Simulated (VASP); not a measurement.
# Ni (Pm-3m) in VASP: a series of runs

Runs on Ni. Level: BLYP. Tasks: single point.

All numbers are computed with VASP 6.6.1; they aren't measurements. Logs are shortened: lines on timing, memory, paths and dates and some standing lists are left out, and cuts for length are marked.

## 1. The cell of the first run

Symmetry: Pm-3m, No. 221, cubic system. Conventional cell: a = 2.364 Å, b = 2.364 Å, c = 2.364 Å, α = 90.00°, β = 90.00°, γ = 90.00°. Within 3.1 Å of Ni (site symmetry m-3m) lie 6 Ni at 2.36 Å.

This isn't the form of Ni at room conditions, which is fcc.

## 2. Single point, BLYP, collinear spin, antiferromagnetic start

Input file INCAR:

```
PREC = Accurate
ENCUT = 600
EDIFF = 1E-6
ISMEAR = -1
SIGMA = 0.05
LREAL = F
LASPH = T
NELM = 200
ALGO = Normal
ISIF = 2
LWAVE = F
LCHARG = F
ISPIN = 2
MAGMOM = 0.8 -0.8
LORBIT = 11
LMAXMIX = 4
GGA = B5
ALDAX = 1.0
AGGAX = 1.0
AGGAC = 1.0
ALDAC = 0.0
NBANDS = 21
GGA_COMPAT = F
```

Input file KPOINTS:

```
regular mesh
0
Gamma
  19 19 19
```

Input file POSCAR:

```
Ni
1.0
    0.0000000000      2.3641476893      2.3641476893
    2.3641476893      0.0000000000      2.3641476893
    2.3641476893      2.3641476893      0.0000000000
Ni
2
Direct
    0.0000000000      0.0000000000      0.0000000000
    0.5000000000      0.5000000000      0.5000000000
```

Potentials or basis: VASP PAW PBE potentials, release 64 (Ni).

The run is started by

```
$ cat potpaw_PBE.64/Ni/POTCAR > POTCAR
$ mpirun -np 1 vasp_std > vasp.out
```

OUTCAR:

```text
PREC = Accurate
   ENCUT = 600
   EDIFF = 1E-6
   ISMEAR = -1
   LREAL = F
   LASPH = T
   NELM = 200
   ISIF = 2
   ISPIN = 2
   LORBIT = 11
   GGA = B5

 ion  position               nearest neighbor table
   1  0.000  0.000  0.000-   2 2.36   2 2.36   2 2.36   2 2.36   2 2.36   2 2.36
   2  0.500  0.500  0.500-   1 2.36   1 2.36   1 2.36   1 2.36   1 2.36   1 2.36

  LATTYP: Found a face centered cubic cell.
 ALAT       =     4.7282953786

  Lattice vectors:

 A1 = (   0.0000000000,   2.3641476893,   2.3641476893)
 A2 = (   2.3641476893,   0.0000000000,   2.3641476893)
 A3 = (   2.3641476893,   2.3641476893,   0.0000000000)

Analysis of symmetry for initial positions (statically):
=====================================================================
 Subroutine PRICEL returns following result:

  LATTYP: Found a simple cubic cell.
 ALAT       =     2.3641476893

  Lattice vectors:

 A1 = (  -2.3641476893,   0.0000000000,   0.0000000000)
 A2 = (   0.0000000000,   0.0000000000,   2.3641476893)
 A3 = (   0.0000000000,   2.3641476893,   0.0000000000)

   2 primitive cells build up your supercell.

 Routine SETGRP: Setting up the symmetry group for a
 face centered cubic supercell.

 Subroutine GETGRP returns: Found 48 space group operations
 (whereof 48 operations were pure point group operations)
 out of a pool of 48 trial point group operations.

The static configuration has the point symmetry O_h .

Analysis of symmetry for dynamics (positions and initial velocities):
=====================================================================
 Subroutine PRICEL returns following result:

  LATTYP: Found a simple cubic cell.
 ALAT       =     2.3641476893

  Lattice vectors:

 A1 = (  -2.3641476893,   0.0000000000,   0.0000000000)
 A2 = (   0.0000000000,   0.0000000000,   2.3641476893)
 A3 = (   0.0000000000,   2.3641476893,   0.0000000000)

   2 primitive cells build up your supercell.

 Routine SETGRP: Setting up the symmetry group for a
 face centered cubic supercell.

 Subroutine GETGRP returns: Found 48 space group operations
 (whereof 48 operations were pure point group operations)
 out of a pool of 48 trial point group operations.

The dynamic configuration has the point symmetry O_h .

Analysis of structural, dynamic, and magnetic symmetry:
=====================================================================
 Subroutine PRICEL returns following result:

  LATTYP: Found a simple cubic cell.
 ALAT       =     2.3641476893

  Lattice vectors:

 A1 = (  -2.3641476893,   0.0000000000,   0.0000000000)
 A2 = (   0.0000000000,   0.0000000000,   2.3641476893)
 A3 = (   0.0000000000,   2.3641476893,   0.0000000000)

   2 primitive cells build up your supercell.

 Routine SETGRP: Setting up the symmetry group for a
 face centered cubic supercell.

 Subroutine GETGRP returns: Found 48 space group operations
 (whereof 48 operations were pure point group operations)
 out of a pool of 48 trial point group operations.

The overall configuration has the point symmetry O_h .

 Subroutine INISYM returns: Found 48 space group operations
 (whereof 48 operations are pure point group operations),
 and found     2 'primitive' translations

----------------------------------------------------------------------------------------

                                     Primitive cell

  volume of cell :      13.2137

  direct lattice vectors                    reciprocal lattice vectors
    -2.364147689  0.000000000  0.000000000    -0.422985419  0.000000000  0.000000000
     0.000000000  0.000000000  2.364147689     0.000000000  0.000000000  0.422985419
     0.000000000  2.364147689  0.000000000     0.000000000  0.422985419  0.000000000

  length of vectors
     2.364147689  2.364147689  2.364147689     0.422985419  0.422985419  0.422985419

  position of ions in fractional coordinates (direct lattice)
     0.000000000  0.000000000  0.000000000

  ion indices of the primitive-cell ions
   primitive index   ion index
                 1           1

----------------------------------------------------------------------------------------

 KPOINTS: regular mesh

Automatic generation of k-mesh.
 Grid dimensions read from file:
 generate k-points for:   19   19   19

 Generating k-lattice:

  Cartesian coordinates                     Fractional coordinates (reciprocal lattice)
    -0.011131195  0.011131195  0.011131195     0.052631579  0.000000000  0.000000000
     0.011131195 -0.011131195  0.011131195     0.000000000  0.052631579  0.000000000
     0.011131195  0.011131195 -0.011131195     0.000000000  0.000000000  0.052631579

  Length of vectors
     0.019279796  0.019279796  0.019279796

  Shift w.r.t. Gamma in fractional coordinates (k-lattice)
     0.000000000  0.000000000  0.000000000

 Subroutine IBZKPT returns following result:
 ===========================================

 Found    220 irreducible k-points:

 Following reciprocal coordinates:
            Coordinates               Weight
  0.000000  0.000000  0.000000      1.000000
  0.052632  0.000000  0.000000      8.000000
  0.105263  0.000000  0.000000      8.000000
  0.157895  0.000000  0.000000      8.000000
  0.210526  0.000000  0.000000      8.000000
  0.263158  0.000000  0.000000      8.000000
[... 16 lines left out ...]
 -0.315789  0.052632  0.000000     24.000000
 -0.263158  0.052632  0.000000     24.000000
 [... further k-points ...]
   k-points           NKPTS =    220   k-points in BZ     NKDIM =    220   number of bands    NBANDS=     21
   number of dos      NEDOS =    301   number of ions     NIONS =      2
   total plane-waves  NPLWV =  21952
   dimension x,y,z NGX =    28 NGY =   28 NGZ =   28
   dimension x,y,z NGXF=    56 NGYF=   56 NGZF=   56
   ions per type =               2
   NGX,Y,Z   is equivalent  to a cutoff of  13.92, 13.92, 13.92 a.u.
   NGXF,Y,Z  is equivalent  to a cutoff of  27.85, 27.85, 27.85 a.u.
 SYSTEM =  unknown system
   PREC   = accura    normal or accurate (medium, high low for compatibility)
   ISTART =      0    job   : 0-new  1-cont  2-samecut
   ICHARG =      2    charge: 1-file 2-atom 10-const
   ISPIN  =      2    spin polarized calculation?
   LNONCOLLINEAR =      F non collinear calculations
   LSORBIT =      F    spin-orbit coupling
   LASPH  =      T    aspherical Exc in radial PAW
   ENCUT  =  600.0 eV  44.10 Ry    6.64 a.u.   6.68  6.68  6.68*2*pi/ulx,y,z
   NELM   =    200;   NELMIN=  2; NELMDL= -5     # of ELM steps
   EDIFF  = 0.1E-05   stopping-criterion for ELM
   LREAL  =      F    real-space projection
   EDIFFG = 0.1E-04   stopping-criterion for IOM
   NSW    =      0    number of steps for IOM
   IBRION =     -1    ionic relax: 0-MD 1-quasi-New 2-CG
   NFREE  =      0    steps in history (QN), initial steepest desc. (CG)
   ISIF   =      2    stress and relaxation
   ISYM   =      2    0-nonsym 1-usesym 2-fastsym
   POTIM  = 0.5000    time-step for ionic-motion
   TEBEG  =    0.0;   TEEND  =   0.0 temperature during run
   PSTRESS=    0.0 pullay stress
   NELECT =      20.0000    total number of electrons
   NUPDOWN=      -1.0000    fix difference up-down
   EMIN   =  10.00;   EMAX   =-10.00  energy-range for DOS
   EFERMI =   0.00;   METHOD = LEGACY
   ISMEAR =    -1;   SIGMA  =   0.05  broadening in eV -4-tet -1-fermi 0-gaus
   EFERMI_NEDOS =   21; number of points for ismear=-14 and -15
   IALGO  =     38    algorithm
   IMIX   =      4    mixing-type and parameters
     AMIX     =   0.40;   BMIX     =  1.00
     AMIX_MAG =   1.60;   BMIX_MAG =  1.00
  volume/ion in A,a.u.               =      13.21        89.17
  Fermi-wavevector in a.u.,A,eV,Ry     =   1.491879  2.819242 30.282521  2.225703
  Thomas-Fermi vector in A             =   2.604478
   LORBIT       =     11    0 simple, 1 ext, 2 COOP (PROOUT), +10 PAW based schemes
   GGA     = B5    functional components
   LHFCALC =     F    Hartree Fock is set to
   AEXX    =    0.0000 exact exchange contribution
   IVDW    =     0    specifies the selected vdW correction
   LEPSILON=     F    determine dielectric tensor
   LRPA    =     F    only Hartree local field effects (RPA)
 spin polarized calculation
  energy-cutoff  :      600.00
  volume of cell :       26.43
 maximum number of plane-waves:       903
   NGX = 13   NGY = 13   NGZ = 13

 number of electron      20.0000010 magnetization      -0.0000000

 number of electron      20.0000010 magnetization       0.0000000

 Free energy of the ion-electron system (eV)
  ---------------------------------------------------
  ext. energy  EPLUGINS =         0.00000000
  ---------------------------------------------------
  free energy    TOTEN  =        -8.14960831 eV

  energy without entropy =       -8.10541877  energy(sigma->0) =       -8.12751354

 E-fermi :   7.2321     XC(G=0): -11.4395

 val. band max:        7.2307108886   @ k =  -0.4737   0.3684   0.0526
 cond. band min:       7.2330030413   @ k =   0.1579   0.0526   0.0000
 fundamental gap:      0.0022921526
 Fermi energy:         7.2320578885

 spin component 1

 k-point     1 :       0.0000    0.0000    0.0000
  band No.  band energies     occupation
      1      -0.2033      1.00000
      2       4.1861      1.00000
      3       4.1861      1.00000
      4       4.5322      1.00000
      5       4.5322      1.00000
      6       4.5322      1.00000
[... 13 lines left out ...]
     20      26.2293      0.00000
     21      26.2293      0.00000

 k-point     2 :       0.0526    0.0000    0.0000
  band No.  band energies     occupation
      1      -0.1438      1.00000
      2       4.2031      1.00000
      3       4.2031      1.00000
      4       4.5300      1.00000
      5       4.5536      1.00000
      6       4.5537      1.00000
[... 13 lines left out ...]
     20      25.8937      0.00000
     21      26.0740      0.00000
[... 487 lines left out ...]
      5       5.2347      1.00000
      6       5.3551      1.00000
[... 13 lines left out ...]
     20      28.8140      0.00000
     21      31.6330      0.00000

 k-point    24 :      -0.2632    0.0526    0.0000
  band No.  band energies     occupation
      1       1.4688      1.00000
      2       4.4774      1.00000
      3       4.6080      1.00000
      4       4.7385      1.00000
      5       5.0531      1.00000
      6       5.1663      1.00000
[... 13 lines left out ...]
     20      27.7477      0.00000
     21      30.4064      0.00000

 [... further k-points ...]

 spin component 2

 k-point     1 :       0.0000    0.0000    0.0000
  band No.  band energies     occupation
      1      -0.2033      1.00000
      2       4.1861      1.00000
      3       4.1861      1.00000
      4       4.5322      1.00000
      5       4.5322      1.00000
      6       4.5322      1.00000
[... 13 lines left out ...]
     20      26.2293      0.00000
     21      26.2293      0.00000

 k-point     2 :       0.0526    0.0000    0.0000
  band No.  band energies     occupation
      1      -0.1438      1.00000
      2       4.2031      1.00000
      3       4.2031      1.00000
      4       4.5300      1.00000
      5       4.5536      1.00000
      6       4.5537      1.00000
[... 13 lines left out ...]
     20      25.8937      0.00000
     21      26.0740      0.00000
[... 487 lines left out ...]
      5       5.2347      1.00000
      6       5.3551      1.00000
[... 13 lines left out ...]
     20      28.8140      0.00000
     21      31.6330      0.00000

 k-point    24 :      -0.2632    0.0526    0.0000
  band No.  band energies     occupation
      1       1.4688      1.00000
      2       4.4774      1.00000
      3       4.6080      1.00000
      4       4.7385      1.00000
      5       5.0531      1.00000
      6       5.1663      1.00000
[... 13 lines left out ...]
     20      27.7477      0.00000
     21      30.4064      0.00000

 [... further k-points ...]

------------------------ aborting loop because EDIFF is reached ----------------------------------------

  FORCE on cell =-STRESS in cart. coord.  units (eV):
  Direction    XX          YY          ZZ          XY          YZ          ZX
  --------------------------------------------------------------------------------------
  -------------------------------------------------------------------------------------
  Total       -0.0072205     -0.0072205     -0.0072205      0.0000000      0.0000000     -0.0000000
  in kB       -0.4377490     -0.4377490     -0.4377490      0.0000000      0.0000000     -0.0000000
  external PRESSURE =      -0.4377490 kB  Pullay stress =       0.0000000 kB

 VOLUME and BASIS-vectors are now :
 -----------------------------------------------------------------------------
  energy-cutoff  :      600.00
  volume of cell :       26.43
      direct lattice vectors                 reciprocal lattice vectors
     0.000000000  2.364147689  2.364147689    -0.211492709  0.211492709  0.211492709
     2.364147689  0.000000000  2.364147689     0.211492709 -0.211492709  0.211492709
     2.364147689  2.364147689  0.000000000     0.211492709  0.211492709 -0.211492709

 POSITION                                       TOTAL-FORCE (eV/Angst)
 -----------------------------------------------------------------------------------
      0.00000      0.00000      0.00000         0.000000      0.000000      0.000000
      2.36415      2.36415      2.36415        -0.000000     -0.000000     -0.000000
 -----------------------------------------------------------------------------------
    total drift:                                0.000000      0.000000      0.000000

  FREE ENERGIE OF THE ION-ELECTRON SYSTEM (eV)
  ---------------------------------------------------
  free  energy   TOTEN  =        -8.1496083121 eV

  energy  without entropy=       -8.1054187725  energy(sigma->0) =       -8.12751354

 total charge

# of ion       s       p       d       tot
------------------------------------------
    1        0.497   0.342   8.397   9.236
    2        0.497   0.342   8.397   9.236
--------------------------------------------------
tot          0.994   0.684  16.795  18.472

 magnetization (x)

# of ion       s       p       d       tot
------------------------------------------
    1       -0.000   0.000  -0.000  -0.000
    2        0.000  -0.000   0.000   0.000
--------------------------------------------------
tot          0.000   0.000   0.000   0.000
```

It took 9.9 min on 1 thread of AMD EPYC 7R13, shared host; peak memory 0.3 GiB.

What came out:

```
Free energy                                           : -8.1496 eV
Pressure                                              : 0.0 GPa
Band gap on the k mesh                                : zero (filled and empty bands overlap)
Net moment                                            : 0.00 μB per cell
Valence electrons inside the program's atomic spheres : Ni 9.24
```

Caveat: the PAW data sets were made with another functional, which shifts forces and pressure a little.

## 3. Single point, BLYP (12.20 Å³/atom)

Input file INCAR:

```
PREC = Accurate
ENCUT = 600
EDIFF = 1E-6
ISMEAR = -1
SIGMA = 0.1
LREAL = False
LASPH = True
NELM = 120
ALGO = Normal
ISIF = 2
LWAVE = False
LCHARG = False
GGA = B5
ALDAX = 1.0
AGGAX = 1.0
AGGAC = 1.0
ALDAC = 0.0
NBANDS = 11
GGA_COMPAT = False
```

Input file KPOINTS:

```
regular mesh
0
Gamma
  15 15 15
```

Input file POSCAR:

```
Ni
1.0
    2.3020557880      0.0000000000      0.0000000000
    0.0000000000      2.3020557880      0.0000000000
    0.0000000000      0.0000000000      2.3020557880
Ni
1
Direct
    0.0000000000      0.0000000000      0.0000000000
```

Potentials or basis: VASP PAW PBE potentials, release 64 (Ni).

The run is started by

```
$ cat potpaw_PBE.64/Ni/POTCAR > POTCAR
$ mpirun -np 1 vasp_std > vasp.out
```

It took 10 s on 1 thread of Intel Xeon Platinum 8375C at 2.90GHz (Ice Lake), shared host; peak memory 0.13 GiB.

The run converged. Its results:

```
Free energy            : -4.0678 eV
Pressure               : 12.4 GPa
Band gap on the k mesh : zero (bands 5 and 6 overlap by 1.26 eV)
```

Levels at points of the mesh, in eV from the Fermi level:
```csv
k point,band 1,band 2,band 3,band 4,band 5,band 6,band 7,band 8,band 9,band 10
"(0.00, 0.00, 0.00)",-7.95,-3.43,-3.43,0.04,0.04,0.04,19.94,19.94,19.94,24.07
```

Caveat: the cell stands under pressure; the PAW data sets were made with another functional, which shifts forces and pressure a little; the run has no spin polarisation. Spin polarisation is off, so any magnetic state and its effect on volume and gap are missing.

## 4. Single point, BLYP (12.73 Å³/atom)

Input file INCAR:

```
AGGAC = 1.0 ; AGGAX = 1.0
ALDAC = 0.0 ; ALDAX = 1.0
ALGO = Normal ; EDIFF = 1E-6
ENCUT = 600 ; GGA = B5
GGA_COMPAT = F ; ISIF = 2
ISMEAR = -1 ; LASPH = T
LCHARG = F ; LREAL = F
LWAVE = F ; NBANDS = 11
NELM = 120 ; PREC = Accurate
SIGMA = 0.1
```

Input file KPOINTS:

```
k-points
0
Gamma
  15 15 15
```

Input file POSCAR:

```
Ni
1.0
    2.3349467430      0.0000000000      0.0000000000
    0.0000000000      2.3349467430      0.0000000000
    0.0000000000      0.0000000000      2.3349467430
Ni
1
Direct
    0.0000000000      0.0000000000      0.0000000000
```

The run is started by

```
$ cat potpaw_PBE.64/Ni/POTCAR > POTCAR
$ mpirun -np 1 vasp_std > vasp.out
```

Run time: 12 s. Hardware: 1 thread of Intel Xeon Platinum 8375C at 2.90GHz (Ice Lake), shared host; peak memory 0.13 GiB.

The run converged. Its results:

| Quantity | Value |
| --- | --- |
| Free energy | -4.0972 eV |
| Pressure | 5.4 GPa |
| Band gap on the k mesh | zero (bands 5 and 6 overlap by 1.19 eV) |

Levels at points of the mesh, in eV from the Fermi level:
```tsv
k point	band 3	band 4	band 5	band 6	band 7	band 8
(0.00, 0.00, 0.00)	-3.23	0.03	0.03	0.03	19.42	19.42
```

Caveat: the cell stands under pressure; the PAW data sets were made with another functional, which shifts forces and pressure a little; the run has no spin polarisation. Spin polarisation is off, so any magnetic state and its effect on volume and gap are missing.

## 5. Summary

| spin | cell | k mesh | smearing | gap on the mesh (eV) | pressure (GPa) |
| --- | --- | --- | --- | --- | --- |
| collinear, antiferromagnetic start | a = 3.343 Å, angles 60.0°, 2 atoms, atomic positions A | 19 × 19 × 19 | fermi-dirac 0.05 eV | none | 0.0 |
| off | a = 2.302 Å, 1 atom, atomic positions B | 15 × 15 × 15 | fermi-dirac 0.1 eV | none | 12.4 |
| off | a = 2.335 Å, 1 atom, atomic positions B | 15 × 15 × 15 | fermi-dirac 0.1 eV | none | 5.4 |

Alike in all rows: task single point; level BLYP; potentials or basis VASP PAW PBE potentials, release 64 (Ni); cutoff (eV) 600.

Caveats: the PAW data sets were made with another functional, which shifts forces and pressure a little; the cell stands under pressure (at least some runs).

Absolute energies hang on the potentials; compare differences alone.
